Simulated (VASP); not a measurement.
# AlNi2 (P-6m2) in VASP: single point with PBE

Aim: the single point of AlNi2 with PBE.

Everything below comes from runs of VASP 6.6.1. Logs are shortened: lines on timing, memory, paths and dates and some standing lists are left out, and cuts for length are marked.

### 1 The cell of the first run

Symmetry: P-6m2, No. 187, hexagonal system. Conventional cell: a = 2.562 Å, b = 2.562 Å, c = 12.566 Å, α = 90.00°, β = 90.00°, γ = 120.00°. Within 3.4 Å of Al (site symmetry 3m) lie 6 Al at 2.56 Å and 6 Ni at 2.56 Å. Within 3.4 Å of Ni (site symmetry 3m) lie 9 Ni at 2.56 Å and 3 Al at 2.56 Å. Ni (site symmetry -6m2) has 6 Ni at 2.56 Å and 6 Al at 2.56 Å within 3.4 Å. Ni (site symmetry -6m2) has 12 Ni at 2.56 Å within 3.4 Å.

### 2 Single point, PBE, collinear spin, antiferromagnetic start

File INCAR:

```
SYSTEM = AlNi2
PREC     = Accurate       ! precision mode
ENCUT    = 520            ! plane-wave cutoff, eV
EDIFF    = 1E-6           ! SCF threshold, eV
ISMEAR   = 0              ! smearing method
SIGMA    = 0.1            ! smearing width, eV
LREAL    = .False.        ! projectors in reciprocal space
LASPH    = .True.         ! aspherical terms in the spheres
NELM     = 150            ! most SCF steps
ALGO     = Normal         ! electronic algorithm
ISIF     = 2              ! what is computed and relaxed
LWAVE    = .False.        ! write WAVECAR
LCHARG   = .False.        ! write CHGCAR
ISPIN    = 2              ! spin polarisation
MAGMOM   = 0 0 -2 2 2 -2  ! initial moments
LORBIT   = 11             ! projections on sites
LMAXMIX  = 4              ! l up to which the mixer works
GGA      = PE             ! functional
NBANDS   = 36             ! bands
```

File KPOINTS:

```
Automatic mesh
0
Gamma
  6 6 2
  0 0 0
```

File POSCAR:

```
AlNi2
1.0
    2.5620746700      0.0000000000      0.0000000000
   -1.2810373400      2.2188217500      0.0000000000
    0.0000000000      0.0000000000     12.5655415200
Al Ni
2 4
Direct
    0.6666666700      0.3333333300      0.3333333300
    0.6666666700      0.3333333300      0.6666666700
    0.3333333300      0.6666666700      0.8333333300
    0.3333333300      0.6666666700      0.1666666700
    0.3333333300      0.6666666700      0.5000000000
    0.6666666700      0.3333333300      0.0000000000
```

Potentials or basis: VASP PAW PBE potentials, release 64 (Al, Ni).

The run is started by

```console
$ cat potpaw_PBE.64/Al/POTCAR potpaw_PBE.64/Ni/POTCAR > POTCAR
$ mpirun -np 1 vasp_std > vasp.out
```

OUTCAR:

```text
SYSTEM = AlNi2
   PREC = Accurate
   ENCUT = 520
   EDIFF = 1E-6
   ISMEAR = 0
   LREAL = .False.
   LASPH = .True.
   NELM = 150
   ISIF = 2
   ISPIN = 2
   LORBIT = 11
   GGA = PE

 ion  position               nearest neighbor table
   1  0.667  0.333  0.333-   4 2.56   4 2.56   4 2.56   5 2.56   5 2.56   5 2.56
   2  0.667  0.333  0.667-   3 2.56   3 2.56   3 2.56   5 2.56   5 2.56   5 2.56
   3  0.333  0.667  0.833-   2 2.56   2 2.56   2 2.56   6 2.56   6 2.56   6 2.56
   4  0.333  0.667  0.167-   1 2.56   1 2.56   1 2.56   6 2.56   6 2.56   6 2.56
   5  0.333  0.667  0.500-   1 2.56   2 2.56   1 2.56   2 2.56   1 2.56   2 2.56
   6  0.667  0.333  0.000-   3 2.56   4 2.56   3 2.56   4 2.56   3 2.56   4 2.56

  LATTYP: Found a hexagonal cell.
 ALAT       =     2.5620746700
 C/A-ratio  =     4.9044400099

  Lattice vectors:

 A1 = (   2.5620746700,   0.0000000000,   0.0000000000)
 A2 = (  -1.2810373400,   2.2188217500,   0.0000000000)
 A3 = (   0.0000000000,   0.0000000000,  12.5655415200)

Analysis of symmetry for initial positions (statically):
=====================================================================
 Subroutine PRICEL returns:
 Original cell was already a primitive cell.

 Routine SETGRP: Setting up the symmetry group for a
 hexagonal supercell.

 Subroutine GETGRP returns: Found 12 space group operations
 (whereof 12 operations were pure point group operations)
 out of a pool of 24 trial point group operations.

The static configuration has the point symmetry D_3h.

Analysis of symmetry for dynamics (positions and initial velocities):
=====================================================================
 Subroutine PRICEL returns:
 Original cell was already a primitive cell.

 Routine SETGRP: Setting up the symmetry group for a
 hexagonal supercell.

 Subroutine GETGRP returns: Found 12 space group operations
 (whereof 12 operations were pure point group operations)
 out of a pool of 24 trial point group operations.

The dynamic configuration has the point symmetry D_3h.

Analysis of structural, dynamic, and magnetic symmetry:
=====================================================================
 Subroutine PRICEL returns:
 Original cell was already a primitive cell.

 Routine SETGRP: Setting up the symmetry group for a
 hexagonal supercell.

 Subroutine GETGRP returns: Found  6 space group operations
 (whereof  6 operations were pure point group operations)
 out of a pool of 24 trial point group operations.

The overall configuration has the point symmetry C_3v.

 Subroutine INISYM returns: Found  6 space group operations
 (whereof  6 operations are pure point group operations),
 and found     1 'primitive' translations

----------------------------------------------------------------------------------------

                                     Primitive cell

  volume of cell :      71.4324

  direct lattice vectors                    reciprocal lattice vectors
     2.562074670  0.000000000  0.000000000     0.390308687  0.225344826  0.000000000
    -1.281037340  2.218821750  0.000000000     0.000000000  0.450689651  0.000000000
     0.000000000  0.000000000 12.565541520     0.000000000  0.000000000  0.079582722

  length of vectors
     2.562074670  2.562074672 12.565541520     0.450689651  0.450689651  0.079582722

  position of ions in fractional coordinates (direct lattice)
     0.666666670  0.333333330  0.333333330
     0.666666670  0.333333330  0.666666670
     0.333333330  0.666666670  0.833333330
     0.333333330  0.666666670  0.166666670
     0.333333330  0.666666670  0.500000000
     0.666666670  0.333333330  0.000000000

  ion indices of the primitive-cell ions
   primitive index   ion index
                 1           1
                 2           2
                 3           3
                 4           4
                 5           5
                 6           6

----------------------------------------------------------------------------------------

 KPOINTS: Automatic mesh
[... 26 lines left out ...]
  0.166667  0.000000  0.000000      6.000000
  0.333333  0.000000  0.000000      6.000000
  0.500000  0.000000  0.000000      3.000000
  0.166667  0.166667  0.000000      6.000000
  0.333333  0.166667  0.000000     12.000000
  0.333333  0.333333  0.000000      2.000000
  0.000000  0.000000  0.500000      1.000000
  0.166667  0.000000  0.500000      6.000000
  0.333333  0.000000  0.500000      6.000000
  0.500000  0.000000  0.500000      3.000000
  0.166667  0.166667  0.500000      6.000000
  0.333333  0.166667  0.500000     12.000000
  0.333333  0.333333  0.500000      2.000000
   k-points           NKPTS =     14   k-points in BZ     NKDIM =     14   number of bands    NBANDS=     36
   number of dos      NEDOS =    301   number of ions     NIONS =      6
   total plane-waves  NPLWV =  38400
   dimension x,y,z NGX =    20 NGY =   20 NGZ =   96
   dimension x,y,z NGXF=    40 NGYF=   40 NGZF=  192
   ions per type =               2   4
   NGX,Y,Z   is equivalent  to a cutoff of  12.98, 12.98, 12.70 a.u.
   NGXF,Y,Z  is equivalent  to a cutoff of  25.95, 25.95, 25.40 a.u.
 SYSTEM =  AlNi2
   PREC   = accura    normal or accurate (medium, high low for compatibility)
   ISTART =      0    job   : 0-new  1-cont  2-samecut
   ICHARG =      2    charge: 1-file 2-atom 10-const
   ISPIN  =      2    spin polarized calculation?
   LNONCOLLINEAR =      F non collinear calculations
   LSORBIT =      F    spin-orbit coupling
   LASPH  =      T    aspherical Exc in radial PAW
   ENCUT  =  520.0 eV  38.22 Ry    6.18 a.u.   4.76  4.76 23.36*2*pi/ulx,y,z
   NELM   =    150;   NELMIN=  2; NELMDL= -5     # of ELM steps
   EDIFF  = 0.1E-05   stopping-criterion for ELM
   LREAL  =      F    real-space projection
[... 7 lines left out ...]
   TEBEG  =    0.0;   TEEND  =   0.0 temperature during run
   PSTRESS=    0.0 pullay stress
   NELECT =      46.0000    total number of electrons
   NUPDOWN=      -1.0000    fix difference up-down
   EMIN   =  10.00;   EMAX   =-10.00  energy-range for DOS
   EFERMI =   0.00;   METHOD = LEGACY
   ISMEAR =     0;   SIGMA  =   0.10  broadening in eV -4-tet -1-fermi 0-gaus
   EFERMI_NEDOS =   21; number of points for ismear=-14 and -15
   IALGO  =     38    algorithm
   IMIX   =      4    mixing-type and parameters
     AMIX     =   0.40;   BMIX     =  1.00
     AMIX_MAG =   1.60;   BMIX_MAG =  1.00
  volume/ion in A,a.u.               =      11.91        80.34
  Fermi-wavevector in a.u.,A,eV,Ry     =   1.413716  2.671537 27.192524  1.998594
  Thomas-Fermi vector in A             =   2.535333
   LORBIT       =     11    0 simple, 1 ext, 2 COOP (PROOUT), +10 PAW based schemes
   GGA     = PE    functional components
   LHFCALC =     F    Hartree Fock is set to
   AEXX    =    0.0000 exact exchange contribution
   IVDW    =     0    specifies the selected vdW correction
   LEPSILON=     F    determine dielectric tensor
   LRPA    =     F    only Hartree local field effects (RPA)
 spin polarized calculation
 Gauss-broadening in eV      SIGMA  =   0.10
  energy-cutoff  :      520.00
  volume of cell :       71.43
 maximum number of plane-waves:      1944
 NGX is ok and might be reduce to    20
   NGX =  9   NGY =  9   NGZ = 47

 number of electron      46.0000000 magnetization      -1.0520268

 Free energy of the ion-electron system (eV)
  ---------------------------------------------------
  ext. energy  EPLUGINS =         0.00000000
  ---------------------------------------------------
  free energy    TOTEN  =       -30.48948356 eV

  energy without entropy =      -30.44704691  energy(sigma->0) =      -30.46826524

 E-fermi :   9.2947     XC(G=0): -12.2948

 val. band max:        9.2740610999   @ k =   0.5000   0.0000   0.5000
 cond. band min:       9.3055217408   @ k =   0.1667   0.1667   0.0000
 fundamental gap:      0.0314606409
 Fermi energy:         9.2946653974

 spin component 1

 k-point     1 :       0.0000    0.0000    0.0000
  band No.  band energies     occupation
      1      -1.8376      1.00000
      2      -1.2267      1.00000
      3       1.2773      1.00000
      4       3.1432      1.00000
      5       3.1490      1.00000
      6       5.3152      1.00000
[... 521 lines left out ...]
     34      17.1939      0.00000
     35      17.2666      0.00000
 Fermi energy:         9.2946653974

 spin component 2

 k-point     1 :       0.0000    0.0000    0.0000
  band No.  band energies     occupation
      1      -1.8365      1.00000
      2      -1.2232      1.00000
      3       1.2965      1.00000
      4       3.1510      1.00000
      5       3.1530      1.00000
      6       5.1405      1.00000
[... 521 lines left out ...]
     34      17.1407      0.00000
     35      17.1975      0.00000
 [bands above 35 left out]

------------------------ aborting loop because EDIFF is reached ----------------------------------------

  FORCE on cell =-STRESS in cart. coord.  units (eV):
  Direction    XX          YY          ZZ          XY          YZ          ZX
  --------------------------------------------------------------------------------------
  -------------------------------------------------------------------------------------
  Total        3.8823297      3.8823297     -6.5390039     -0.0000000      0.0000000      0.0000000
  in kB       87.0778282     87.0778281   -146.6650957     -0.0000002      0.0000000      0.0000000
  external PRESSURE =       9.1635202 kB  Pullay stress =       0.0000000 kB

 VOLUME and BASIS-vectors are now :
 -----------------------------------------------------------------------------
  energy-cutoff  :      520.00
  volume of cell :       71.43
      direct lattice vectors                 reciprocal lattice vectors
     2.562074670  0.000000000  0.000000000     0.390308687  0.225344826  0.000000000
    -1.281037340  2.218821750  0.000000000     0.000000000  0.450689651  0.000000000
     0.000000000  0.000000000 12.565541520     0.000000000  0.000000000  0.079582722

 POSITION                                       TOTAL-FORCE (eV/Angst)
 -----------------------------------------------------------------------------------
      1.28104      0.73961      4.18851        -0.000000      0.000000     -0.047569
      1.28104      0.73961      8.37703         0.000000     -0.000000      0.047207
     -0.00000      1.47921     10.47128         0.000000     -0.000000     -0.241938
     -0.00000      1.47921      2.09426         0.000000     -0.000000      0.242259
     -0.00000      1.47921      6.28277        -0.000000     -0.000000      0.000002
      1.28104      0.73961      0.00000         0.000000     -0.000000      0.000039
 -----------------------------------------------------------------------------------
    total drift:                                0.000000     -0.000000      0.000202

  FREE ENERGIE OF THE ION-ELECTRON SYSTEM (eV)
  ---------------------------------------------------
  free  energy   TOTEN  =       -30.4894835649 eV

  energy  without entropy=      -30.4470469115  energy(sigma->0) =      -30.46826524

 total charge

# of ion       s       p       d       tot
------------------------------------------
    1        0.414   0.439   0.000   0.853
    2        0.414   0.439   0.000   0.853
    3        0.460   0.459   8.350   9.269
    4        0.460   0.459   8.350   9.269
    5        0.458   0.500   8.410   9.368
    6        0.459   0.422   8.286   9.168
--------------------------------------------------
tot          2.666   2.719  33.396  38.780

 magnetization (x)

# of ion       s       p       d       tot
------------------------------------------
    1       -0.001   0.001   0.000  -0.001
    2       -0.001   0.001   0.000  -0.001
    3        0.004   0.011  -0.297  -0.282
    4        0.004   0.011  -0.296  -0.281
    5        0.000   0.002  -0.021  -0.020
    6        0.004   0.015  -0.527  -0.508
--------------------------------------------------
tot          0.010   0.040  -1.141  -1.092
```

Wall time 93 s (1 thread of AMD EPYC 9R14 (Zen 4), shared host); peak memory 0.21 GiB.

What came out:

- Free energy: -30.4895 eV
- Pressure: 0.9 GPa
- Largest force: 0.242 eV/Å
- Net moment: -1.05 μB per cell
- Site moments: Al -0.00; Ni -0.28, -0.02, -0.51 μB
- Valence electrons inside the program's atomic spheres: Al 0.85; Ni 9.27, 9.37, 9.17

Forces in eV/Å, atoms in the order of the input:
```
Al   0.000  0.000 -0.048
Al   0.000  0.000  0.047
Ni   0.000  0.000 -0.242
Ni   0.000  0.000  0.242
Ni   0.000  0.000  0.000
Ni   0.000  0.000  0.000
```

Levels at points of the mesh, in eV from the Fermi level:
Spin up:
| k point | band 22 | band 23 | band 24 | band 25 | band 26 | band 27 |
| --- | --- | --- | --- | --- | --- | --- |
| (0.00, 0.00, 0.00) | -0.80 | -0.49 | -0.49 | -0.12 | -0.12 | 2.00 |
| (0.50, 0.00, 0.00) | 0.11 | 0.15 | 0.31 | 0.84 | 2.31 | 2.48 |
| (0.00, 0.00, 0.50) | -0.80 | -0.49 | -0.49 | -0.12 | -0.12 | 2.80 |
| (0.50, 0.00, 0.50) | 0.11 | 0.31 | 0.39 | 0.69 | 1.81 | 2.99 |
Spin down:
| k point | band 21 | band 22 | band 23 | band 24 | band 25 | band 26 | band 27 | band 28 |
| --- | --- | --- | --- | --- | --- | --- | --- | --- |
| (0.00, 0.00, 0.00) | -0.94 | -0.94 | -0.79 | -0.79 | -0.52 | -0.52 | 1.90 | 5.48 |
| (0.50, 0.00, 0.00) | -0.27 | -0.24 | -0.13 | -0.07 | 0.51 | 2.19 | 2.46 | 3.43 |
| (0.00, 0.00, 0.50) | -0.94 | -0.94 | -0.79 | -0.79 | -0.52 | -0.52 | 2.79 | 4.09 |
| (0.50, 0.00, 0.50) | -0.27 | -0.13 | -0.03 | -0.02 | 0.52 | 1.75 | 2.83 | 3.43 |

Caveat: the k points lie up to 0.47 Å⁻¹ apart.
